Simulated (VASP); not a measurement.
Crystal: Ga2SnSe.

```
CELL_PARAMETERS angstrom
4.01826 0.00000 0.00000
-2.00913 3.47991 0.00000
0.00000 0.00000 5.40880
ATOMIC_POSITIONS crystal
Ga 0.00000 0.00000 0.75048
Ga 0.00000 0.00000 0.24952
Sn 0.33333 0.66667 0.00000
Se 0.66667 0.33333 0.50000
```

The cell was generated, and may not be a known phase.

```yaml
Program: VASP 6.6.1
Task: relaxation of cell and atoms
Functional: PBE
Potentials_or_basis: VASP PAW PBE potentials, release 64 (Ga_d, Sn_d, Se)
Cutoff: 500 eV
k_mesh: 4 × 4 × 3
Occupations: gaussian, width 0.15 eV
Spin: no spin polarisation
```

At the start: pressure 18.4 GPa; volume 18.91 Å³/atom.

Question: How do energy, volume and symmetry change on relaxing?

Answer: Over 16 steps the energy falls by 425.7 meV/atom and the volume is 23.09 Å³/atom (+22.1 %); space group P-6m2 (No. 187, to 0.1 Å) before and after.

Step by step:
```tsv
step	energy change (eV)	largest force (eV/Å)	pressure (GPa)	volume (Å³)
1	0.0000	0.5711	18.41	75.63
2	-0.9316	0.2043	-2.20	101.96
3	-0.9667	0.0757	-0.10	96.04
4	-0.9671	0.0947	-0.38	96.73
5	-1.0549	0.1323	-0.56	96.92
6	-1.2781	0.3437	-1.22	96.90
7	-1.4454	1.2430	-1.58	94.39
8	-1.4703	0.7079	-1.87	95.93
9	-1.5774	0.7877	0.20	91.63
10	-1.5789	0.6308	3.60	85.89
11	-1.6073	0.7092	1.80	88.64
12	-1.6689	0.2661	1.48	89.20
13	-1.6697	0.2168	1.49	89.26
14	-1.6995	0.1504	-0.20	92.54
15	-1.6999	0.1421	-0.37	92.95
16	-1.7028	0.0344	0.08	92.37
```

Final structure:
```yaml
crystal:
  lattice:
    - [3.76366, 0.00000, 0.00000]
    - [-1.88183, 3.25943, 0.00000]
    - [0.00000, 0.00000, 7.52939]
  atoms:
    - { symbol: Ga, position: [0.00000, 0.00000, 0.72833] }
    - { symbol: Ga, position: [0.00000, 0.00000, 0.27167] }
    - { symbol: Sn, position: [0.33333, 0.66667, 0.00000] }
    - { symbol: Se, position: [0.66667, 0.33333, 0.50000] }
```

Caveat: the k points lie up to 0.48 Å⁻¹ apart in the final cell, too coarse for converged energies and pressures of a metal; the volume moved by over 15 % at a fixed basis, so the end points are rough; the relaxation stopped at a loose force limit of 0.08 eV/Å, so its end isn't a converged minimum.

Run time: the PBE cell relaxation behind this (4 atoms in its input) took 4.2 min on one MPI rank of Intel Xeon 8481C. The command was `mpirun -np 1 vasp_std > vasp.out`. The host was shared with other jobs.
